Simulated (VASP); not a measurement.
Input of a VASP 6.6.1 run:

The input INCAR:

```
SYSTEM = LiTi8O16
PREC = Accurate
ENCUT = 520
EDIFF = 1E-6
ISMEAR = -1
SIGMA = 0.01
LREAL = Auto
LASPH = .True.
NELM = 100
ALGO = Normal
ISIF = 2
LWAVE = .False.
LCHARG = .False.
GGA = PE
NBANDS = 116
NELECT = 194.0
```

Contents of KPOINTS:

```
regular mesh
0
Gamma
  1 1 1
  0 0 0
```

Contents of POSCAR:

```
LiTi8O16
1.0
    0.0000000000     -7.5970067500      0.0000000000
    7.5970067500      0.0000000000      0.0000000000
   -1.8992516900      1.8992516900      4.8515712600
Ti O Li
8 16 1
Direct
   -0.0106884656     -0.0045826886     -0.0091159839
    0.3776749067      0.1200423032      0.4933801971
   -0.0088259144      0.5085081142     -0.0062604022
    0.3749340587      0.6214082947      0.4863920018
    0.5032511898     -0.0038229757     -0.0065634357
    0.8764018329      0.1227974967      0.5005075667
    0.5040989090      0.5101321693     -0.0035157241
    0.8772882413      0.6204165780      0.4932880379
    0.4750147411      0.2272421957      0.9061566136
    0.0987969025      0.1097767682      0.4079409703
    0.2716514440      0.0238181395      0.0809150588
    0.3884962431      0.3999257043      0.5788219261
    0.4833163736      0.7265415987      0.9027950096
    0.0972389956      0.6230426390      0.4008838695
    0.2715307621      0.5035502272      0.0801250010
    0.3907732739      0.8993337040      0.5839332939
    0.9955443007      0.2271694057      0.9067784711
    0.5994249188      0.1079772621      0.4029534887
    0.7723722434      0.0162129410      0.0841529495
    0.8756811180      0.4014735392      0.5863797854
    0.9972661432      0.7275881492      0.9058584931
    0.5990372732      0.6210387868      0.4002216410
    0.7713095022      0.5012008196      0.0809034301
    0.8773341337      0.8995788395      0.5865015406
    0.2544250750      0.2445308215      0.9935683941
```

Potentials or basis: VASP PAW PBE potentials, release 64 (Ti_sv, O, Li_sv).

The run is started by

```console
$ cat potpaw_PBE.64/Ti_sv/POTCAR potpaw_PBE.64/O/POTCAR potpaw_PBE.64/Li_sv/POTCAR > POTCAR
$ mpirun -np 1 vasp_gam > vasp.out
```

(1) Predict the largest force.

Results:

(1) 0.043 eV/Å.

Caveat: the k points lie up to 1.28 Å⁻¹ apart, too coarse for converged energies, forces and pressures; the cell carries a net charge on a neutralising background, which shifts energy and pressure.

The PBE single point behind this (25 atoms in its input) took 91 s of wall time on one MPI rank of Intel Xeon Platinum 8259CL (Skylake/Cascade Lake). The host was shared with other jobs, which can slow a run.
